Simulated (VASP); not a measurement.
A run of VASP 6.6.1 is set up as follows.

File INCAR:

```
SYSTEM = NiPt5
ALGO = Fast
EDIFF = 1E-6
EDIFFG = -0.04
ENCUT = 600
GGA = PE
IBRION = 2
ISIF = 3
ISMEAR = 0
ISPIN = 2
LASPH = .True.
LCHARG = .False.
LMAXMIX = 4
LORBIT = 11
LREAL = .False.
LWAVE = .False.
MAGMOM = 2 0 0 0 0 0
NELM = 150
NSW = 90
PREC = Accurate
SIGMA = 0.1
```

The input KPOINTS:

```
k-points
0
Gamma
  6 6 2
  0 0 0
```

File POSCAR:

```
NiPt5
1.0
    2.7739021700      0.0000000000      0.0000000000
    0.0000000000      2.7739021700      0.0000000000
    0.0000000000      0.0000000000     11.7686701900
Ni Pt
1 5
Direct
    0.0000000000      0.0000000000      0.0000000000
    0.0000000000      0.0000000000      0.6666666700
    0.5000000000      0.5000000000      0.8333333300
    0.5000000000      0.5000000000      0.1666666700
    0.0000000000      0.0000000000      0.3333333300
    0.5000000000      0.5000000000      0.5000000000
```

Potentials or basis: VASP PAW PBE potentials, release 64 (Ni, Pt).

Run with:

```bash
$ cat potpaw_PBE.64/Ni/POTCAR potpaw_PBE.64/Pt/POTCAR > POTCAR
$ mpirun -np 1 vasp_std > vasp.out
```

Question: Estimate the space group after relaxing (to 0.1 Å).

Answer: P4/mmm (No. 123).

Question: What does it give for the site moments?

Answer: Ni +0.70; Pt +0.09, +0.25, +0.07 (each value once) μB.

Forces on the atoms (eV/Å):
```
Ni   0.000  0.000  0.000
Pt   0.000  0.000  0.016
Pt   0.000  0.000 -0.012
Pt   0.000  0.000  0.012
Pt   0.000  0.000 -0.016
Pt   0.000  0.000  0.000
```

Caveat: the k points lie up to 0.38 Å⁻¹ apart in the final cell.

The PBE cell relaxation behind this (6 atoms in its input) took 22 min (wall time) on one MPI rank of Intel Xeon 8259CL. The host was shared, so the time is rough.
